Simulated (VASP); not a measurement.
# F2 in VASP: a series of runs

F2 is run at these levels: PBE+D3(BJ); tasks: single point, relaxation of the atoms.

Everything below comes from runs of VASP 6.6.1. Logs are shortened: lines on timing, memory, paths and dates and some standing lists are left out, and cuts for length are marked.

## Step 1: The cell of the first run

The cell holds a molecule in a box, 2 atoms: a = 10.000 Å, b = 10.500 Å, c = 11.000 Å, α = 90.00°, β = 90.00°, γ = 90.00°.

## Step 2: Single point, PBE+D3(BJ)

File INCAR:

```
  PREC = Accurate
  ENCUT = 520
  EDIFF = 1E-6
  ISMEAR = 0
  SIGMA = 0.01
  LREAL = False
  LASPH = True
  NELM = 120
  ALGO = Normal
  ISIF = 2
  LWAVE = False
  LCHARG = True
  GGA = PE
  IVDW = 12
  LELF = True
  LVHAR = True
  NBANDS = 14
  GGA_COMPAT = False
  NELMDL = -8
```

File KPOINTS:

```
Automatic mesh
0
Gamma
  1 1 1
```

File POSCAR:

```
F
1.0
   10.0000000000      0.0000000000      0.0000000000
    0.0000000000     10.5000000000      0.0000000000
    0.0000000000      0.0000000000     11.0000000000
F
2
Direct
    0.5000000000      0.5000000000      0.4357389896
    0.5000000000      0.5000000000      0.5642610104
```

Potentials or basis: VASP PAW PBE potentials, release 64 (F).

On the command line:

```bash
> cat potpaw_PBE.64/F/POTCAR > POTCAR
> mpirun -np 1 vasp_gam > vasp.out
```

OUTCAR:

```text
PREC = Accurate
   ENCUT = 520
   EDIFF = 1E-6
   ISMEAR = 0
   LREAL = False
   LASPH = True
   NELM = 120
   ISIF = 2
   GGA = PE
   IVDW = 12
   NELMDL = -8
 IVDW          = 12

 ion  position               nearest neighbor table
   1  0.500  0.500  0.436-   2 1.41
   2  0.500  0.500  0.564-   1 1.41

  LATTYP: Found a simple orthorhombic cell.
 ALAT       =    10.0000000000
 B/A-ratio  =     1.0500000000
 C/A-ratio  =     1.1000000000

  Lattice vectors:

 A1 = (  10.0000000000,   0.0000000000,   0.0000000000)
 A2 = (   0.0000000000,  10.5000000000,   0.0000000000)
 A3 = (   0.0000000000,   0.0000000000,  11.0000000000)

Analysis of symmetry for initial positions (statically):
=====================================================================
 Subroutine PRICEL returns:
 Original cell was already a primitive cell.

 Routine SETGRP: Setting up the symmetry group for a
 simple orthorhombic supercell.

 Subroutine GETGRP returns: Found  8 space group operations
 (whereof  8 operations were pure point group operations)
 out of a pool of  8 trial point group operations.

The static configuration has the point symmetry D_2h.

Analysis of symmetry for dynamics (positions and initial velocities):
=====================================================================
 Subroutine PRICEL returns:
 Original cell was already a primitive cell.

 Routine SETGRP: Setting up the symmetry group for a
 simple orthorhombic supercell.

 Subroutine GETGRP returns: Found  8 space group operations
 (whereof  8 operations were pure point group operations)
 out of a pool of  8 trial point group operations.

The dynamic configuration has the point symmetry D_2h.

 Subroutine INISYM returns: Found  8 space group operations
 (whereof  8 operations are pure point group operations),
 and found     1 'primitive' translations

----------------------------------------------------------------------------------------

                                     Primitive cell

  volume of cell :    1155.0000

  direct lattice vectors                    reciprocal lattice vectors
    10.000000000  0.000000000  0.000000000     0.100000000  0.000000000  0.000000000
     0.000000000 10.500000000  0.000000000     0.000000000  0.095238095  0.000000000
     0.000000000  0.000000000 11.000000000     0.000000000  0.000000000  0.090909091

  length of vectors
    10.000000000 10.500000000 11.000000000     0.100000000  0.095238095  0.090909091

  position of ions in fractional coordinates (direct lattice)
     0.500000000  0.500000000  0.435738990
     0.500000000  0.500000000  0.564261010

  ion indices of the primitive-cell ions
   primitive index   ion index
                 1           1
                 2           2

----------------------------------------------------------------------------------------

 KPOINTS: Automatic mesh

Automatic generation of k-mesh.
 Grid dimensions read from file:
 generate k-points for:    1    1    1

 Generating k-lattice:

  Cartesian coordinates                     Fractional coordinates (reciprocal lattice)
     0.100000000  0.000000000  0.000000000     1.000000000  0.000000000  0.000000000
     0.000000000  0.095238095  0.000000000     0.000000000  1.000000000  0.000000000
     0.000000000  0.000000000  0.090909091     0.000000000  0.000000000  1.000000000

  Length of vectors
     0.100000000  0.095238095  0.090909091

  Shift w.r.t. Gamma in fractional coordinates (k-lattice)
     0.000000000  0.000000000  0.000000000

 Subroutine IBZKPT returns following result:
 ===========================================

 Found      1 irreducible k-points:

 Following reciprocal coordinates:
            Coordinates               Weight
  0.000000  0.000000  0.000000      1.000000
   k-points           NKPTS =      1   k-points in BZ     NKDIM =      1   number of bands    NBANDS=     14
   number of dos      NEDOS =    301   number of ions     NIONS =      2
   total plane-waves  NPLWV = 537600
   dimension x,y,z NGX =    80 NGY =   80 NGZ =   84
   dimension x,y,z NGXF=   160 NGYF=  160 NGZF=  168
   ions per type =               2
   NGX,Y,Z   is equivalent  to a cutoff of  13.30, 12.67, 12.70 a.u.
   NGXF,Y,Z  is equivalent  to a cutoff of  26.60, 25.33, 25.39 a.u.
 SYSTEM =  unknown system
   PREC   = accura    normal or accurate (medium, high low for compatibility)
   ISTART =      0    job   : 0-new  1-cont  2-samecut
   ICHARG =      2    charge: 1-file 2-atom 10-const
   ISPIN  =      1    spin polarized calculation?
   LNONCOLLINEAR =      F non collinear calculations
   LSORBIT =      F    spin-orbit coupling
   LASPH  =      T    aspherical Exc in radial PAW
   ENCUT  =  520.0 eV  38.22 Ry    6.18 a.u.  18.59 19.52 20.45*2*pi/ulx,y,z
   NELM   =    120;   NELMIN=  2; NELMDL= -8     # of ELM steps
   EDIFF  = 0.1E-05   stopping-criterion for ELM
   LREAL  =      F    real-space projection
   EDIFFG = 0.1E-04   stopping-criterion for IOM
   NSW    =      0    number of steps for IOM
   IBRION =     -1    ionic relax: 0-MD 1-quasi-New 2-CG
   NFREE  =      0    steps in history (QN), initial steepest desc. (CG)
   ISIF   =      2    stress and relaxation
   ISYM   =      2    0-nonsym 1-usesym 2-fastsym
   POTIM  = 0.5000    time-step for ionic-motion
   TEBEG  =    0.0;   TEEND  =   0.0 temperature during run
   PSTRESS=    0.0 pullay stress
   NELECT =      14.0000    total number of electrons
   NUPDOWN=      -1.0000    fix difference up-down
   EMIN   =  10.00;   EMAX   =-10.00  energy-range for DOS
   EFERMI =   0.00;   METHOD = LEGACY
   ISMEAR =     0;   SIGMA  =   0.01  broadening in eV -4-tet -1-fermi 0-gaus
   EFERMI_NEDOS =   21; number of points for ismear=-14 and -15
   IALGO  =     38    algorithm
   IMIX   =      4    mixing-type and parameters
     AMIX     =   0.40;   BMIX     =  1.00
     AMIX_MAG =   1.60;   BMIX_MAG =  1.00
  volume/ion in A,a.u.               =     577.50      3897.16
  Fermi-wavevector in a.u.,A,eV,Ry     =   0.376060  0.710650  1.924149  0.141421
  Thomas-Fermi vector in A             =   1.307622
   LORBIT       =      0    0 simple, 1 ext, 2 COOP (PROOUT), +10 PAW based schemes
   GGA     = PE    functional components
   LHFCALC =     F    Hartree Fock is set to
   AEXX    =    0.0000 exact exchange contribution
   IVDW    =    12    specifies the selected vdW correction
   LEPSILON=     F    determine dielectric tensor
   LRPA    =     F    only Hartree local field effects (RPA)
 non-spin polarized calculation
 Gauss-broadening in eV      SIGMA  =   0.01
  energy-cutoff  :      520.00
  volume of cell :     1155.00
 maximum number of plane-waves:     15548
 NGX is ok and might be reduce to    80

 number of electron      13.9999989 magnetization

 Free energy of the ion-electron system (eV)
  ---------------------------------------------------
  ext. energy  EPLUGINS =         0.00000000
  ---------------------------------------------------
  free energy    TOTEN  =        -3.61634401 eV

  energy without entropy =       -3.61634401  energy(sigma->0) =       -3.61634401

 E-fermi :  -9.2019     XC(G=0):  -0.4728

 val. band max:       -9.3421604430   @ k =   0.0000   0.0000   0.0000
 cond. band min:      -5.8047983772   @ k =   0.0000   0.0000   0.0000
 fundamental gap:      3.5373620658
 Fermi energy:        -9.2018785220

 k-point     1 :       0.0000    0.0000    0.0000
  band No.  band energies     occupation
      1     -33.9267      2.00000
      2     -27.6052      2.00000
      3     -15.2938      2.00000
      4     -12.7153      2.00000
      5     -12.7153      2.00000
      6      -9.3422      2.00000
      7      -9.3422      2.00000
      8      -5.8048      0.00000
      9      -0.2822      0.00000
     10       0.9442      0.00000
     11       0.9820      0.00000
     12       1.1179      0.00000
     13       1.2366      0.00000
     14       1.2646      0.00000

------------------------ aborting loop because EDIFF is reached ----------------------------------------

 Edisp (eV)   -0.00461

 E8    (eV) :    -0.0012

  FORCE on cell =-STRESS in cart. coord.  units (eV):
  Direction    XX          YY          ZZ          XY          YZ          ZX
  --------------------------------------------------------------------------------------
  -------------------------------------------------------------------------------------
  Total      -0.11063    -0.11537     0.45141     0.00000     0.00000     0.00000
  in kB      -0.15346    -0.16004     0.62618     0.00000     0.00000     0.00000
  external pressure =        0.10 kB  Pullay stress =        0.00 kB

 VOLUME and BASIS-vectors are now :
 -----------------------------------------------------------------------------
  energy-cutoff  :      520.00
  volume of cell :     1155.00
      direct lattice vectors                 reciprocal lattice vectors
    10.000000000  0.000000000  0.000000000     0.100000000  0.000000000  0.000000000
     0.000000000 10.500000000  0.000000000     0.000000000  0.095238095  0.000000000
     0.000000000  0.000000000 11.000000000     0.000000000  0.000000000  0.090909091

 POSITION                                       TOTAL-FORCE (eV/Angst)
 -----------------------------------------------------------------------------------
      5.00000      5.25000      4.79313         0.000000     -0.000000     -0.383811
      5.00000      5.25000      6.20687         0.000000      0.000000      0.383811
 -----------------------------------------------------------------------------------
    total drift:                                0.000000     -0.000000      0.000000

  FREE ENERGIE OF THE ION-ELECTRON SYSTEM (eV)
  ---------------------------------------------------
  free  energy   TOTEN  =        -3.6209579786 eV

  energy  without entropy=       -3.6209579786  energy(sigma->0) =       -3.62095798
```

Wall time 3.1 min (1 thread of Intel Xeon 8481C, shared host); peak memory 0.88 GiB.

What came out:

```
Free energy                     : -3.6210 eV
Largest force                   : 0.384 eV/Å
Gap between the frontier levels : 3.54 eV
Dispersion energy per atom      : -0.002 eV
```

Forces on the atoms (eV/Å):
```
F    0.000  0.000 -0.384
F    0.000  0.000  0.384
```

## Step 3: Relaxation of the atoms, PBE+D3(BJ)

File INCAR:

```
PREC = Accurate
ENCUT = 520
EDIFF = 1E-7
ISMEAR = 0
SIGMA = 0.01
LREAL = F
LASPH = T
NELM = 120
ALGO = Normal
ISIF = 2
LWAVE = F
LCHARG = F
GGA = PE
IVDW = 12
IBRION = 2
NSW = 80
EDIFFG = -0.004
GGA_COMPAT = F
NELMIN = 4
NELMDL = -8
```

KPOINTS is that of step 2.

File POSCAR:

```
F
1.0
   10.0000000000      0.0000000000      0.0000000000
    0.0000000000     10.5000000000      0.0000000000
    0.0000000000      0.0000000000     11.0000000000
F
2
Direct
    0.5000000000      0.5000000000      0.4359090909
    0.5000000000      0.5000000000      0.5640909091
```

Potentials or basis: VASP PAW PBE potentials, release 64 (F).

On the command line:

```bash
> cat potpaw_PBE.64/F/POTCAR > POTCAR
> mpirun -np 1 vasp_gam > vasp.out
```

OUTCAR:

```text
PREC = Accurate
   ENCUT = 520
   EDIFF = 1E-7
   ISMEAR = 0
   LREAL = F
   LASPH = T
   NELM = 120
   ISIF = 2
   GGA = PE
   IVDW = 12
   IBRION = 2
   NSW = 80
   EDIFFG = -0.004
   NELMIN = 4
   NELMDL = -8
 IVDW          = 12

 ion  position               nearest neighbor table
   1  0.500  0.500  0.436-   2 1.41
   2  0.500  0.500  0.564-   1 1.41

  LATTYP: Found a simple orthorhombic cell.
 ALAT       =    10.0000000000
 B/A-ratio  =     1.0500000000
 C/A-ratio  =     1.1000000000

  Lattice vectors:

 A1 = (  10.0000000000,   0.0000000000,   0.0000000000)
 A2 = (   0.0000000000,  10.5000000000,   0.0000000000)
 A3 = (   0.0000000000,   0.0000000000,  11.0000000000)

Analysis of symmetry for initial positions (statically):
[... 149 lines left out ...]
  free energy    TOTEN  =        -3.61464663 eV

  energy without entropy =       -3.61464663  energy(sigma->0) =       -3.61464663

------------------------ aborting loop because EDIFF is reached ----------------------------------------

 Edisp (eV)   -0.00461

 E8    (eV) :    -0.0012
[... 71 lines left out ...]
--------------------------------------- Ionic step        3  -------------------------------------------

 number of electron      13.9999989 magnetization

 Free energy of the ion-electron system (eV)
  ---------------------------------------------------
  ext. energy  EPLUGINS =         0.00000000
  ---------------------------------------------------
  free energy    TOTEN  =        -3.61837729 eV

  energy without entropy =       -3.61837729  energy(sigma->0) =       -3.61837729

 E-fermi :  -9.3218     XC(G=0):  -0.4611

 val. band max:       -9.3867090327   @ k =   0.0000   0.0000   0.0000
 cond. band min:      -5.9796076867   @ k =   0.0000   0.0000   0.0000
 fundamental gap:      3.4071013459
 Fermi energy:        -9.3218235271

 k-point     1 :       0.0000    0.0000    0.0000
  band No.  band energies     occupation
      1     -33.7905      2.00000
      2     -27.6762      2.00000
      3     -15.2517      2.00000
      4     -12.6624      2.00000
      5     -12.6624      2.00000
      6      -9.3867      2.00000
      7      -9.3867      2.00000
      8      -5.9796      0.00000
      9      -0.2778      0.00000
     10       0.9654      0.00000
     11       0.9908      0.00000
[... 31 lines left out ...]
  FREE ENERGIE OF THE ION-ELECTRON SYSTEM (eV)
  ---------------------------------------------------
  free  energy   TOTEN  =        -3.6229916720 eV

  energy  without entropy=       -3.6229916720  energy(sigma->0) =       -3.62299167

 reached required accuracy - stopping structural energy minimisation
```

OSZICAR:

```text
N       E                     dE             d eps       ncg     rms          rms(c)
DAV:   1     0.183485660025E+03    0.18349E+03   -0.34859E+03    30   0.728E+02
DAV:   2     0.419525585507E+02   -0.14153E+03   -0.14002E+03    41   0.122E+02
DAV:   3    -0.244532153108E+01   -0.44398E+02   -0.44329E+02    36   0.119E+02
[... 50 lines left out ...]
DAV:  11    -0.361837651563E+01   -0.24051E-05   -0.43821E-08    25   0.122E-03    0.135E-04
DAV:  12    -0.361837695806E+01   -0.44243E-06   -0.85794E-10    17   0.431E-04    0.336E-05
DAV:  13    -0.361837718070E+01   -0.22263E-06   -0.59117E-10    17   0.310E-04    0.376E-05
DAV:  14    -0.361837728120E+01   -0.10051E-06    0.15276E-09    14   0.232E-04    0.143E-05
DAV:  15    -0.361837729060E+01   -0.93971E-08    0.23342E-09    14   0.107E-04
   3 F= -.36229917E+01 E0= -.36229917E+01  d E =-.373118E-02
```

CONTCAR:

```text
F
   1.00000000000000
    10.0000000000000000    0.0000000000000000    0.0000000000000000
     0.0000000000000000   10.5000000000000000    0.0000000000000000
     0.0000000000000000    0.0000000000000000   11.0000000000000000
  F
     2
Direct
     0.5000000000000000    0.5000000000000000    0.4352507566310032
     0.5000000000000000    0.5000000000000000    0.5647492433689968

  0.00000000E+00  0.00000000E+00  0.00000000E+00
  0.00000000E+00  0.00000000E+00  0.00000000E+00
```

Wall time 4.5 min (1 thread of Intel Xeon (Emerald Rapids), shared host); peak memory 1 GiB.

What came out:

| Quantity | Value |
| --- | --- |
| Free energy | -3.6230 eV |
| Energy gained by relaxing | 1.9 meV/atom |
| Ionic steps | 3 |
| Gap between the frontier levels | 3.41 eV |
| Dispersion energy per atom | -0.002 eV |

Step by step:
```csv
step,energy change (eV),largest force (eV/Å),pressure (GPa)
1,0.0000,0.5239,0.02
2,0.0173,1.1216,-0.09
3,-0.0037,0.0011,-0.01
```

Final structure:
```cif
data_structure
_symmetry_space_group_name_H-M 'P 1'
_symmetry_Int_Tables_number 1
_cell_length_a 10.0000
_cell_length_b 10.5000
_cell_length_c 11.0000
_cell_angle_alpha 90.000
_cell_angle_beta 90.000
_cell_angle_gamma 90.000
_cell_volume 1155.00
loop_
_atom_site_label
_atom_site_type_symbol
_atom_site_fract_x
_atom_site_fract_y
_atom_site_fract_z
_atom_site_occupancy
F1 F 0.50000 0.50000 0.43525 1
F2 F 0.50000 0.50000 0.56475 1
```
